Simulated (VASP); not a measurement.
# ErAgC (P-6m2) in VASP: relaxation of cell and atoms with PBE

Aim: the relaxation of cell and atoms of ErAgC with PBE.

All numbers are computed with VASP 6.6.1; they aren't measurements. Logs are shortened: lines on timing, memory, paths and dates and some standing lists are left out, and cuts for length are marked.

## (1) The cell of the first run

The structure is hexagonal, space group P-6m2 (No. 187). Conventional cell: a = 4.158 Å, b = 4.158 Å, c = 4.168 Å, α = 90.00°, β = 90.00°, γ = 120.00°. Within 4.2 Å of Er (site symmetry -6m2) lie 6 C at 3.18 Å and 6 Ag at 3.18 Å and 8 Er at 4.16 to 4.17 Å. Within 3.2 Å of Ag (site symmetry -6m2) lie 3 C at 2.40 Å and 6 Er at 3.18 Å. C (site symmetry -6m2) has 3 Ag at 2.40 Å and 6 Er at 3.18 Å within 3.2 Å.

The cell was generated, and may not be a known phase.

## (2) Relaxation of cell and atoms, PBE

Contents of INCAR:

```
PREC = Accurate
ENCUT = 800
EDIFF = 1E-7
ISMEAR = 0
SIGMA = 0.1
LREAL = False
LASPH = True
NELM = 300
ALGO = All
ISIF = 3
LWAVE = False
LCHARG = False
GGA = PE
IBRION = 2
NSW = 90
EDIFFG = -0.04
GGA_COMPAT = False
NELMIN = 4
LMAXMIX = 6
ISEARCH = 1
KPAR = 4
```

Contents of KPOINTS:

```
Automatic mesh
0
Gamma
  6 6 4
```

Contents of POSCAR:

```
ErAgC
1.0
    4.1576222900      0.0000000000      0.0000000000
   -2.0788111400      3.6006065200      0.0000000000
    0.0000000000      0.0000000000      4.1680015900
Er Ag C
1 1 1
Direct
    0.6666666700      0.3333333300      0.0000000000
    0.3333333300      0.6666666700      0.5000000000
    0.0000000000      0.0000000000      0.5000000000
```

Potentials or basis: VASP PAW PBE potentials, release 64 (Er, Ag, C).

The run is started by

```sh
cat potpaw_PBE.64/Er/POTCAR potpaw_PBE.64/Ag/POTCAR potpaw_PBE.64/C/POTCAR > POTCAR
mpirun -np 4 vasp_std > vasp.out
```

OUTCAR:

```text
PREC = Accurate
   ENCUT = 800
   EDIFF = 1E-7
   ISMEAR = 0
   LREAL = False
   LASPH = True
   NELM = 300
   ISIF = 3
   GGA = PE
   IBRION = 2
   NSW = 90
   EDIFFG = -0.04
   NELMIN = 4

 ion  position               nearest neighbor table
   1  0.667  0.333  0.000-   2 3.18   2 3.18   2 3.18   2 3.18   2 3.18   2 3.18
   2  0.333  0.667  0.500-   3 2.40   3 2.40   3 2.40   1 3.18   1 3.18   1 3.18   1 3.18   1 3.18
                             1 3.18
   3  0.000  0.000  0.500-   2 2.40   2 2.40   2 2.40

  LATTYP: Found a hexagonal cell.
 ALAT       =     4.1576222900
 C/A-ratio  =     1.0024964509

  Lattice vectors:

 A1 = (   4.1576222900,   0.0000000000,   0.0000000000)
 A2 = (  -2.0788111400,   3.6006065200,   0.0000000000)
 A3 = (   0.0000000000,   0.0000000000,   4.1680015900)

Analysis of symmetry for initial positions (statically):
=====================================================================
 Subroutine PRICEL returns:
 Original cell was already a primitive cell.

 Routine SETGRP: Setting up the symmetry group for a
 hexagonal supercell.

 Subroutine GETGRP returns: Found 12 space group operations
 (whereof 12 operations were pure point group operations)
 out of a pool of 24 trial point group operations.

The static configuration has the point symmetry D_3h.

Analysis of symmetry for dynamics (positions and initial velocities):
=====================================================================
 Subroutine PRICEL returns:
 Original cell was already a primitive cell.

 Routine SETGRP: Setting up the symmetry group for a
 hexagonal supercell.

 Subroutine GETGRP returns: Found 12 space group operations
 (whereof 12 operations were pure point group operations)
 out of a pool of 24 trial point group operations.

The dynamic configuration has the point symmetry D_3h.

 Subroutine INISYM returns: Found 12 space group operations
 (whereof 12 operations are pure point group operations),
 and found     1 'primitive' translations

----------------------------------------------------------------------------------------

                                     Primitive cell

  volume of cell :      62.3948

  direct lattice vectors                    reciprocal lattice vectors
     4.157622290  0.000000000  0.000000000     0.240522089  0.138865493  0.000000000
    -2.078811140  3.600606520  0.000000000     0.000000000  0.277730986  0.000000000
     0.000000000  0.000000000  4.168001590     0.000000000  0.000000000  0.239923133

  length of vectors
     4.157622290  4.157622285  4.168001590     0.277730986  0.277730986  0.239923133

  position of ions in fractional coordinates (direct lattice)
     0.666666670  0.333333330  0.000000000
     0.333333330  0.666666670  0.500000000
[... 63 lines left out ...]
   NGX,Y,Z   is equivalent  to a cutoff of  15.99, 15.99, 15.95 a.u.
   NGXF,Y,Z  is equivalent  to a cutoff of  31.99, 31.99, 31.91 a.u.
 SYSTEM =  unknown system
   PREC   = accura    normal or accurate (medium, high low for compatibility)
   ISTART =      0    job   : 0-new  1-cont  2-samecut
   ICHARG =      2    charge: 1-file 2-atom 10-const
   ISPIN  =      1    spin polarized calculation?
   LNONCOLLINEAR =      F non collinear calculations
   LSORBIT =      F    spin-orbit coupling
   LASPH  =      T    aspherical Exc in radial PAW
   ENCUT  =  800.0 eV  58.80 Ry    7.67 a.u.   9.59  9.59  9.61*2*pi/ulx,y,z
   NELM   =    300;   NELMIN=  4; NELMDL= -5     # of ELM steps
   EDIFF  = 0.1E-06   stopping-criterion for ELM
   LREAL  =      F    real-space projection
   EDIFFG = -.4E-01   stopping-criterion for IOM
   NSW    =     90    number of steps for IOM
   IBRION =      2    ionic relax: 0-MD 1-quasi-New 2-CG
   NFREE  =      1    steps in history (QN), initial steepest desc. (CG)
   ISIF   =      3    stress and relaxation
   ISYM   =      2    0-nonsym 1-usesym 2-fastsym
   POTIM  = 0.5000    time-step for ionic-motion
   TEBEG  =    0.0;   TEEND  =   0.0 temperature during run
   PSTRESS=    0.0 pullay stress
   NELECT =      37.0000    total number of electrons
   NUPDOWN=      -1.0000    fix difference up-down
   EMIN   =  10.00;   EMAX   =-10.00  energy-range for DOS
   EFERMI =   0.00;   METHOD = LEGACY
   ISMEAR =     0;   SIGMA  =   0.10  broadening in eV -4-tet -1-fermi 0-gaus
   EFERMI_NEDOS =   21; number of points for ismear=-14 and -15
   IALGO  =     58    algorithm
   IMIX   =      4    mixing-type and parameters
     AMIX     =   0.40;   BMIX     =  1.00
     AMIX_MAG =   1.60;   BMIX_MAG =  1.00
  volume/ion in A,a.u.               =      20.80       140.35
  Fermi-wavevector in a.u.,A,eV,Ry     =   1.375390  2.599110 25.738111  1.891698
  Thomas-Fermi vector in A             =   2.500730
   LORBIT       =      0    0 simple, 1 ext, 2 COOP (PROOUT), +10 PAW based schemes
   GGA     = PE    functional components
   LHFCALC =     F    Hartree Fock is set to
   AEXX    =    0.0000 exact exchange contribution
   IVDW    =     0    specifies the selected vdW correction
   LEPSILON=     F    determine dielectric tensor
   LRPA    =     F    only Hartree local field effects (RPA)
 conjugate gradient relaxation of ions
 non-spin polarized calculation
 Gauss-broadening in eV      SIGMA  =   0.10
  energy-cutoff  :      800.00
  volume of cell :       62.39
 maximum number of plane-waves:      3259
 NGX is ok and might be reduce to    40

--------------------------------------- Ionic step        1  -------------------------------------------

 number of electron      37.0000002 magnetization

 Free energy of the ion-electron system (eV)
  ---------------------------------------------------
  ext. energy  EPLUGINS =         0.00000000
  ---------------------------------------------------
  free energy    TOTEN  =       -13.65206399 eV

  energy without entropy =      -13.47851605  energy(sigma->0) =      -13.56529002

 E-fermi :   3.5862     XC(G=0): -10.4269

 val. band max:        3.5638079776   @ k =   0.3333   0.1667   0.2500
 cond. band min:       3.5903019126   @ k =   0.1667   0.1667   0.0000
 fundamental gap:      0.0264939350
 Fermi energy:         3.5862182129

 k-point     1 :       0.0000    0.0000    0.0000
  band No.  band energies     occupation
      1     -44.6250      2.00000
      2     -18.9270      2.00000
      3     -18.9270      2.00000
      4     -18.9151      2.00000
      5      -6.2763      2.00000
      6      -1.5619      2.00000
[... 698 lines left out ...]
--------------------------------------- Ionic step        6  -------------------------------------------

 number of electron      37.0000003 magnetization

 Free energy of the ion-electron system (eV)
  ---------------------------------------------------
  ext. energy  EPLUGINS =         0.00000000
  ---------------------------------------------------
  free energy    TOTEN  =       -14.24885233 eV

  energy without entropy =      -14.10484732  energy(sigma->0) =      -14.17684982

 E-fermi :   5.3041     XC(G=0): -11.5832

 val. band max:        5.2923675363   @ k =   0.5000   0.0000   0.2500
 cond. band min:       5.3068639572   @ k =   0.3333   0.1667   0.2500
 fundamental gap:      0.0144964209
 Fermi energy:         5.3041158472

 k-point     1 :       0.0000    0.0000    0.0000
  band No.  band energies     occupation
      1     -42.6708      2.00000
      2     -16.9641      2.00000
      3     -16.9352      2.00000
      4     -16.9352      2.00000
      5      -5.6379      2.00000
      6      -0.8647      2.00000
[... 544 lines left out ...]
  FREE ENERGIE OF THE ION-ELECTRON SYSTEM (eV)
  ---------------------------------------------------
  free  energy   TOTEN  =       -14.2488523293 eV

  energy  without entropy=      -14.1048493991  energy(sigma->0) =      -14.17685086

 reached required accuracy - stopping structural energy minimisation
```

OSZICAR:

```text
N       E                     dE             d eps       ncg     rms           ort
DAV:   1     0.329452714705E+03    0.32945E+03   -0.19898E+04   462   0.134E+04
DAV:   2     0.421343635429E+02   -0.28732E+03   -0.27777E+03   462   0.108E+03
DAV:   3    -0.825405743250E+01   -0.50388E+02   -0.49244E+02   462   0.246E+02
[... 560 lines left out ...]
CGA:  48    -0.142488513738E+02   -0.51042E-06   -0.51563E-06   462   0.114E-05  -0.103E-06
CGA:  49    -0.142488517478E+02   -0.37401E-06   -0.37404E-06   462   0.515E-05  -0.840E-07
CGA:  50    -0.142488519478E+02   -0.20003E-06   -0.23961E-06   462   0.108E-05   0.390E-06
CGA:  51    -0.142488520281E+02   -0.80267E-07   -0.93853E-07   462   0.141E-05   0.219E-06
CGA:  52    -0.142488522466E+02   -0.21851E-06   -0.21522E-06   462   0.240E-05  -0.329E-06
CGA:  53    -0.142488523293E+02   -0.82715E-07   -0.93977E-07   462   0.106E-05   0.138E-06
   6 F= -.14248852E+02 E0= -.14176851E+02  d E =-.855484E-02
```

CONTCAR:

```text
ErAgC
   1.00000000000000
     3.8876698999116948   -0.0000000003815920    0.0000000000000000
    -1.9438349456109634    3.3668208930509320    0.0000000000000000
    -0.0000000000000000    0.0000000000000000    3.8229277152781873
  Er              Ag              C
     1     1     1
Direct
     0.6666666699999979    0.3333333300000021    1.0000000000000000
     0.3333333300000021    0.6666666699999979    0.5000000000000000
     0.0000000000000000    0.0000000000000000    0.5000000000000000

  0.00000000E+00  0.00000000E+00  0.00000000E+00
  0.00000000E+00  0.00000000E+00  0.00000000E+00
  0.00000000E+00  0.00000000E+00  0.00000000E+00
```

It took 21 min on 4 MPI ranks of Intel Xeon Platinum 8259CL at 2.50GHz (Skylake/Cascade Lake), shared host; peak memory 0.34 GiB.

What came out:

- Free energy: -14.2489 eV
- Relaxed volume: 16.68 Å³/atom
- Relaxed cell: a = 3.888 Å, b = 3.888 Å, c = 3.823 Å, α = 90.00°, β = 90.00°, γ = 120.00°
- Space group after relaxing (to 0.1 Å): P-6m2 (No. 187)
- Energy gained by relaxing: 198.9 meV/atom
- Ionic steps: 6
- Pressure after relaxing: -0.3 GPa
- Band gap on the k mesh: zero (an odd number of electrons rules out a gap without spin polarisation)

Step by step:
| step | energy change (eV) | largest force (eV/Å) | pressure (GPa) | volume (Å³) |
| --- | --- | --- | --- | --- |
| 1 | 0.0000 | 0.0000 | -12.34 | 62.39 |
| 2 | -0.5797 | 0.0000 | 2.32 | 49.02 |
| 3 | -0.5885 | 0.0000 | -0.04 | 50.16 |
| 4 | -0.5882 | 0.0000 | -0.47 | 50.39 |
| 5 | -0.5935 | 0.0000 | -0.43 | 50.25 |
| 6 | -0.5968 | 0.0000 | -0.33 | 50.04 |

Final structure:
```
Er Ag C
1.0
     3.88767    0.00000    0.00000
    -1.94383    3.36682    0.00000
     0.00000    0.00000    3.82293
Er Ag C
1 1 1
Direct
  0.66667 0.33333 0.00000
  0.33333 0.66667 0.50000
  0.00000 0.00000 0.50000
```

Levels at points of the mesh, in eV from the Fermi level:
```csv
k point,band 15,band 16,band 17,band 18,band 19,band 20,band 21,band 22
"(0.00, 0.00, 0.00)",-0.10,-0.10,-0.05,0.29,0.43,0.43,0.87,1.79
"(0.50, 0.00, 0.00)",-0.13,-0.10,-0.08,-0.07,0.04,0.21,1.59,4.51
"(0.00, 0.00, 0.50)",-0.12,-0.09,-0.09,-0.05,1.71,1.71,3.25,3.51
"(0.50, 0.00, 0.50)",-0.14,-0.13,-0.12,-0.09,-0.08,-0.07,0.20,4.01
```

Caveat: the k points lie up to 0.41 Å⁻¹ apart in the final cell, too coarse for converged energies and pressures of a metal; the volume moved by over 15 % at a fixed basis, so the end points are rough; spin-orbit coupling is left out, which moves the levels of the heavy elements; semilocal functionals describe open f shells poorly, which spoils levels, moments and volumes. Spin polarisation is off, so any magnetic state and its effect on volume and gap are missing.
